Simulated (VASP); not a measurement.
# Si4C: single point with PBE

Si4C:

```
Si C
1.0
     4.89158    0.00000    0.00000
    -2.44579    4.23623    0.00000
     0.00000    0.00000    4.61606
Si C
4 1
Direct
  0.00000 0.00000 0.00000
  0.37429 0.00000 0.50000
  0.00000 0.37429 0.50000
  0.62571 0.62571 0.50000
  0.00000 0.00000 0.50000
```

The cell was generated, and may not be a known phase.

| Property | Result |
| --- | --- |
| Program | VASP 6.6.1 |
| Task | single point |
| Functional | PBE |
| Potentials or basis | VASP PAW PBE potentials, release 64 (Si, C) |
| Cutoff | 600 eV |
| k mesh | 4 × 4 × 3 |
| Occupations | gaussian, width 0.2 eV |
| Spin | no spin polarisation |
| Dipole correction | no |
| Further INCAR settings | ALGO = Normal; EDIFF = 1e-06; NBANDS = 18 |

* Pressure: 0.1 GPa
* Largest force: 0.019 eV/Å
* Band gap on the k mesh: zero (bands 10 and 11 overlap by 1.03 eV)

Forces in eV/Å, atoms in the order of the input:
```
Si   0.000  0.000  0.000
Si   0.019  0.000  0.000
Si  -0.009  0.016  0.000
Si  -0.009 -0.016  0.000
C    0.000  0.000  0.000
```

Stress tensor (GPa, compression positive):
```
 0.16  0.00  0.00
 0.00  0.16  0.00
 0.00  0.00 -0.10
```

Levels at points of the mesh, in eV from the Fermi level:
| k point | band 6 | band 7 | band 8 | band 9 | band 10 | band 11 | band 12 | band 13 | band 14 | band 15 |
| --- | --- | --- | --- | --- | --- | --- | --- | --- | --- | --- |
| (0.00, 0.00, 0.00) | -5.16 | -3.47 | -3.37 | -3.37 | 0.76 | 1.65 | 1.65 | 2.40 | 2.40 | 5.23 |
| (0.50, 0.00, 0.00) | -4.85 | -2.67 | -1.02 | -0.56 | 0.18 | 0.54 | 1.17 | 1.55 | 2.06 | 2.68 |

Run time: 20 s on 1 thread of Intel Xeon 8481C, on a shared host, peak memory 0.23 GiB.

Caveat: the k points lie up to 0.45 Å⁻¹ apart, too coarse for converged energies and pressures of a metal.
